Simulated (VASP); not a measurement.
# AsP in VASP: notebook

The runs below take AsP through single point, with PBE+D3(BJ).

Everything below comes from runs of VASP 6.6.1. Logs are shortened: lines on timing, memory, paths and dates and some standing lists are left out, and cuts for length are marked.

### 1 The cell of the first run

The cell holds a slab with vacuum, 2 atoms: a = 3.257 Å, b = 3.257 Å, c = 28.000 Å, α = 90.00°, β = 90.00°, γ = 120.00°.

### 2 Single point, PBE+D3(BJ)

INCAR reads:

```
  PREC = Accurate
  ENCUT = 400
  EDIFF = 1E-6
  ISMEAR = 0
  SIGMA = 0.02
  LREAL = False
  LASPH = True
  NELM = 120
  ALGO = Normal
  ISIF = 2
  LWAVE = False
  LCHARG = True
  LDIPOL = True
  IDIPOL = 3
  DIPOL = 0.5 0.5 0.500
  GGA = PE
  IVDW = 12
  LELF = True
  LVHAR = True
  LVACPOTAV = True
  NBANDS = 12
  GGA_COMPAT = False
  NELMDL = -8
```

KPOINTS reads:

```
Automatic mesh
0
Gamma
  9 9 1
```

POSCAR reads:

```
AsP
1.0
    3.2570000000      0.0000000000      0.0000000000
   -1.6285000000      2.8206447401      0.0000000000
    0.0000000000      0.0000000000     28.0000000000
P As
1 1
Direct
    0.3333333333      0.6666666667      0.5151964286
    0.6666666667      0.3333333333      0.4848035714
```

Potentials or basis: VASP PAW PBE potentials, release 64 (P, As).

On the command line:

```
> cat potpaw_PBE.64/P/POTCAR potpaw_PBE.64/As/POTCAR > POTCAR
> mpirun -np 1 vasp_std > vasp.out
```

OUTCAR:

```text
PREC = Accurate
   ENCUT = 400
   EDIFF = 1E-6
   ISMEAR = 0
   LREAL = False
   LASPH = True
   NELM = 120
   ISIF = 2
   GGA = PE
   IVDW = 12
   NELMDL = -8
 IVDW          = 12

 ion  position               nearest neighbor table
   1  0.333  0.667  0.515-   2 2.06   2 2.06   2 2.06
   2  0.667  0.333  0.485-   1 2.06   1 2.06   1 2.06

  LATTYP: Found a hexagonal cell.
 ALAT       =     3.2570000000
 C/A-ratio  =     8.5968682837

  Lattice vectors:

 A1 = (   3.2570000000,   0.0000000000,   0.0000000000)
 A2 = (  -1.6285000000,   2.8206447401,   0.0000000000)
 A3 = (   0.0000000000,   0.0000000000,  28.0000000000)

Analysis of symmetry for initial positions (statically):
=====================================================================
 Subroutine PRICEL returns:
 Original cell was already a primitive cell.

 Routine SETGRP: Setting up the symmetry group for a
 hexagonal supercell.

 Subroutine GETGRP returns: Found  6 space group operations
 (whereof  6 operations were pure point group operations)
 out of a pool of 24 trial point group operations.

The static configuration has the point symmetry C_3v.

Analysis of symmetry for dynamics (positions and initial velocities):
=====================================================================
 Subroutine PRICEL returns:
 Original cell was already a primitive cell.

 Routine SETGRP: Setting up the symmetry group for a
 hexagonal supercell.

 Subroutine GETGRP returns: Found  6 space group operations
 (whereof  6 operations were pure point group operations)
 out of a pool of 24 trial point group operations.

The dynamic configuration has the point symmetry C_3v.

 Subroutine INISYM returns: Found  6 space group operations
 (whereof  6 operations are pure point group operations),
 and found     1 'primitive' translations

----------------------------------------------------------------------------------------

                                     Primitive cell

  volume of cell :     257.2315

  direct lattice vectors                    reciprocal lattice vectors
     3.257000000  0.000000000  0.000000000     0.307031010  0.177264436  0.000000000
    -1.628500000  2.820644740  0.000000000     0.000000000  0.354528873  0.000000000
     0.000000000  0.000000000 28.000000000     0.000000000  0.000000000  0.035714286

  length of vectors
     3.257000000  3.257000000 28.000000000     0.354528873  0.354528873  0.035714286

  position of ions in fractional coordinates (direct lattice)
     0.333333333  0.666666667  0.515196429
     0.666666667  0.333333333  0.484803571

  ion indices of the primitive-cell ions
   primitive index   ion index
                 1           1
                 2           2

----------------------------------------------------------------------------------------

 KPOINTS: Automatic mesh

Automatic generation of k-mesh.
 Grid dimensions read from file:
 generate k-points for:    9    9    1

 Generating k-lattice:

  Cartesian coordinates                     Fractional coordinates (reciprocal lattice)
     0.034114557  0.019696048  0.000000000     0.111111111  0.000000000  0.000000000
     0.000000000  0.039392097  0.000000000     0.000000000  0.111111111  0.000000000
     0.000000000  0.000000000  0.035714286     0.000000000  0.000000000  1.000000000

  Length of vectors
     0.039392097  0.039392097  0.035714286

  Shift w.r.t. Gamma in fractional coordinates (k-lattice)
     0.000000000  0.000000000  0.000000000

 Subroutine IBZKPT returns following result:
 ===========================================

 Found     12 irreducible k-points:

 Following reciprocal coordinates:
            Coordinates               Weight
  0.000000  0.000000  0.000000      1.000000
  0.111111  0.000000  0.000000      6.000000
  0.222222  0.000000  0.000000      6.000000
  0.333333  0.000000  0.000000      6.000000
  0.444444  0.000000  0.000000      6.000000
  0.111111  0.111111  0.000000      6.000000
  0.222222  0.111111  0.000000     12.000000
  0.333333  0.111111  0.000000     12.000000
  0.444444  0.111111  0.000000      6.000000
  0.222222  0.222222  0.000000      6.000000
  0.333333  0.222222  0.000000     12.000000
  0.333333  0.333333  0.000000      2.000000
   k-points           NKPTS =     12   k-points in BZ     NKDIM =     12   number of bands    NBANDS=     12
   number of dos      NEDOS =    301   number of ions     NIONS =      2
   total plane-waves  NPLWV = 110592
   dimension x,y,z NGX =    24 NGY =   24 NGZ =  192
   dimension x,y,z NGXF=    48 NGYF=   48 NGZF=  384
   ions per type =               1   1
   NGX,Y,Z   is equivalent  to a cutoff of  12.25, 12.25, 11.40 a.u.
   NGXF,Y,Z  is equivalent  to a cutoff of  24.50, 24.50, 22.80 a.u.
 SYSTEM =  unknown system
   PREC   = accura    normal or accurate (medium, high low for compatibility)
   ISTART =      0    job   : 0-new  1-cont  2-samecut
   ICHARG =      2    charge: 1-file 2-atom 10-const
   ISPIN  =      1    spin polarized calculation?
   LNONCOLLINEAR =      F non collinear calculations
   LSORBIT =      F    spin-orbit coupling
   LASPH  =      T    aspherical Exc in radial PAW
   ENCUT  =  400.0 eV  29.40 Ry    5.42 a.u.   5.31  5.31 45.66*2*pi/ulx,y,z
   NELM   =    120;   NELMIN=  2; NELMDL= -8     # of ELM steps
   EDIFF  = 0.1E-05   stopping-criterion for ELM
   LREAL  =      F    real-space projection
   EDIFFG = 0.1E-04   stopping-criterion for IOM
   NSW    =      0    number of steps for IOM
   IBRION =     -1    ionic relax: 0-MD 1-quasi-New 2-CG
   NFREE  =      0    steps in history (QN), initial steepest desc. (CG)
   ISIF   =      2    stress and relaxation
   ISYM   =      2    0-nonsym 1-usesym 2-fastsym
   POTIM  = 0.5000    time-step for ionic-motion
   TEBEG  =    0.0;   TEEND  =   0.0 temperature during run
   PSTRESS=    0.0 pullay stress
   NELECT =      10.0000    total number of electrons
   NUPDOWN=      -1.0000    fix difference up-down
   EMIN   =  10.00;   EMAX   =-10.00  energy-range for DOS
   EFERMI =   0.00;   METHOD = LEGACY
   ISMEAR =     0;   SIGMA  =   0.02  broadening in eV -4-tet -1-fermi 0-gaus
   EFERMI_NEDOS =   21; number of points for ismear=-14 and -15
   IALGO  =     38    algorithm
   IMIX   =      4    mixing-type and parameters
     AMIX     =   0.40;   BMIX     =  1.00
     AMIX_MAG =   1.60;   BMIX_MAG =  1.00
  volume/ion in A,a.u.               =     128.62       867.94
  Fermi-wavevector in a.u.,A,eV,Ry     =   0.554583  1.048010  4.184643  0.307563
  Thomas-Fermi vector in A             =   1.587952
   LORBIT       =      0    0 simple, 1 ext, 2 COOP (PROOUT), +10 PAW based schemes
   GGA     = PE    functional components
   LHFCALC =     F    Hartree Fock is set to
   AEXX    =    0.0000 exact exchange contribution
   IVDW    =    12    specifies the selected vdW correction
   LEPSILON=     F    determine dielectric tensor
   LRPA    =     F    only Hartree local field effects (RPA)
 non-spin polarized calculation
 Gauss-broadening in eV      SIGMA  =   0.02
  energy-cutoff  :      400.00
  volume of cell :      257.23
 maximum number of plane-waves:      4705
 NGX is ok and might be reduce to    24
   NGX = 11   NGY = 11   NGZ = 91

 number of electron      10.0000000 magnetization

 number of electron       9.9999998 magnetization

 dipolmoment           0.000000      0.000000      0.010756 electrons x Angstroem

 Free energy of the ion-electron system (eV)
  ---------------------------------------------------
  ext. energy  EPLUGINS =         0.00000000
  ---------------------------------------------------
  free energy    TOTEN  =        -7.35664051 eV

  energy without entropy =       -7.35531081  energy(sigma->0) =       -7.35597566

 E-fermi :  -3.3911     XC(G=0):  -1.9257

 val. band max:       -3.4006559152   @ k =   0.2222   0.0000   0.0000
 cond. band min:      -3.3815194325   @ k =   0.1111   0.1111   0.0000
 fundamental gap:      0.0191364826
 Fermi energy:        -3.3910876738

 k-point     1 :       0.0000    0.0000    0.0000
  band No.  band energies     occupation
      1     -21.1135      2.00000
      2     -10.6306      2.00000
      3      -6.4669      2.00000
      4      -6.4669      2.00000
      5      -3.6164      2.00000
      6      -1.6658      0.00000
      7      -1.2324      0.00000
      8      -1.2324      0.00000
      9       0.9141      0.00000
     10       1.4461      0.00000
     11       1.8135      0.00000
     12       1.9693      0.00000

 k-point     2 :       0.1111    0.0000    0.0000
  band No.  band energies     occupation
      1     -20.9019      2.00000
      2     -10.4729      2.00000
      3      -7.9354      2.00000
      4      -6.9092      2.00000
      5      -3.5118      2.00000
      6      -1.8262      0.00000
      7      -0.4659      0.00000
      8      -0.0715      0.00000
      9       1.1473      0.00000
     10       1.6382      0.00000
     11       2.0153      0.00000
     12       2.2014      0.00000

 k-point     3 :       0.2222    0.0000    0.0000
  band No.  band energies     occupation
      1     -20.2738      2.00000
      2     -10.8790      2.00000
      3      -9.4990      2.00000
      4      -7.7332      2.00000
      5      -3.4007      1.50133
      6      -2.6974      0.00000
      7       1.0641      0.00000
      8       1.1697      0.00000
      9       1.8380      0.00000
     10       2.4555      0.00000
     11       2.7394      0.00000
     12       2.9110      0.00000
[... 106 lines left out ...]
 k-point    11 :       0.3333    0.2222    0.0000
  band No.  band energies     occupation
      1     -17.4494      2.00000
      2     -15.1619      2.00000
      3     -11.2692      2.00000
      4      -7.0408      2.00000
      5      -5.1756      2.00000
      6      -0.6953      0.00000
      7       0.4780      0.00000
      8       2.0472      0.00000
      9       3.9067      0.00000
     10       4.0639      0.00000
     11       5.3088      0.00000
     12       5.8494      0.00000

 k-point    12 :       0.3333    0.3333    0.0000
  band No.  band energies     occupation
      1     -16.5098      2.00000
      2     -15.9605      2.00000
      3     -11.9564      2.00000
      4      -6.0850      2.00000
      5      -5.9450      2.00000
      6      -1.2961      0.00000
      7       3.0911      0.00000
      8       3.0957      0.00000
      9       3.2225      0.00000
     10       3.6300      0.00000
     11       4.7533      0.00000
     12       5.6528      0.00000

------------------------ aborting loop because EDIFF is reached ----------------------------------------

 Edisp (eV)   -0.48098

 E8    (eV) :    -0.2074

  FORCE on cell =-STRESS in cart. coord.  units (eV):
  Direction    XX          YY          ZZ          XY          YZ          ZX
  --------------------------------------------------------------------------------------
  -------------------------------------------------------------------------------------
  Total      11.90947    11.90947     6.72459     0.00000     0.00000     0.00000
  in kB      74.17862    74.17862    41.88438     0.00000     0.00000     0.00000
  external pressure =       63.41 kB  Pullay stress =        0.00 kB

 VOLUME and BASIS-vectors are now :
 -----------------------------------------------------------------------------
  energy-cutoff  :      400.00
  volume of cell :      257.23
      direct lattice vectors                 reciprocal lattice vectors
     3.257000000  0.000000000  0.000000000     0.307031010  0.177264436  0.000000000
    -1.628500000  2.820644740  0.000000000     0.000000000  0.354528873  0.000000000
     0.000000000  0.000000000 28.000000000     0.000000000  0.000000000  0.035714286

 POSITION                                       TOTAL-FORCE (eV/Angst)
 -----------------------------------------------------------------------------------
     -0.00000      1.88043     14.42550         0.000000      0.000000      7.911602
      1.62850      0.94021     13.57450        -0.000000     -0.000000     -7.911602
 -----------------------------------------------------------------------------------
    total drift:                                0.000000     -0.000000     -0.000143

  FREE ENERGIE OF THE ION-ELECTRON SYSTEM (eV)
  ---------------------------------------------------
  free  energy   TOTEN  =        -7.8376167800 eV

  energy  without entropy=       -7.8362870888  energy(sigma->0) =       -7.83695193

 vacuum level on the upper side and lower side of the slab         1.806         1.596
```

Run time: 83 s. Hardware: 1 thread of Intel Xeon 8259CL, shared host; peak memory 0.31 GiB.

What came out:

```
Free energy                : -7.8376 eV
Largest force              : 7.912 eV/Å
Band gap on the k mesh     : zero (bands 5 and 6 overlap by 0.21 eV)
Dispersion energy per atom : -0.240 eV
```

Forces in eV/Å, atoms in the order of the input:
```
P    0.000  0.000  7.912
As   0.000  0.000 -7.912
```

Levels at points of the mesh, in eV from the Fermi level:
```
           k point  band 1  band 2  band 3  band 4  band 5  band 6  band 7  band 8  band 9  band 10
(0.00, 0.00, 0.00)  -17.72   -7.24   -3.08   -3.08   -0.23    1.73    2.16    2.16    4.31     4.84
```

### 3 Single point, PBE+D3(BJ)

INCAR reads:

```
PREC = Accurate ; ENCUT = 400
EDIFF = 1E-6 ; ISMEAR = 0
SIGMA = 0.02 ; LREAL = False
LASPH = True ; NELM = 120
ALGO = Normal ; ISIF = 2
LWAVE = False ; LCHARG = False
LDIPOL = True ; IDIPOL = 3
DIPOL = 0.5 0.5 0.500 ; GGA = PE
IVDW = 12 ; NBANDS = 12
GGA_COMPAT = False ; NELMDL = -8
```

KPOINTS is that of step 2.

POSCAR reads:

```
AsP
1.0
    3.2570000000      0.0000000000      0.0000000000
   -1.6285000000      2.8206447401      0.0000000000
    0.0000000000      0.0000000000     28.0000000000
P As
1 1
Direct
    0.3333333333      0.6666666667      0.5253214286
    0.6666666667      0.3333333333      0.4746785714
```

Potentials or basis: VASP PAW PBE potentials, release 64 (P, As).

On the command line:

```
> cat potpaw_PBE.64/P/POTCAR potpaw_PBE.64/As/POTCAR > POTCAR
> mpirun -np 1 vasp_std > vasp.out
```

Wall time 81 s (1 thread of Intel Xeon 8259CL, shared host); peak memory 0.31 GiB.

The run converged. Its results:

```yaml
Free_energy: -10.2080 eV
Largest_force: 0.784 eV/Å
Band_gap_on_the_k_mesh: 0.56 eV (least direct gap 2.59 eV)
Dispersion_energy_per_atom: -0.232 eV
```

Forces on the atoms (eV/Å):
```
P    0.000  0.000 -0.784
As   0.000  0.000  0.784
```

Levels at points of the mesh, in eV from the valence-band top:
```csv
k point,band 2,band 3,band 4,band 5,band 6,band 7,band 8,band 9
"(0.00, 0.00, 0.00)",-8.35,-2.21,0.00,0.00,3.06,3.58,3.58,4.10
```

[end of part 1 of 2]
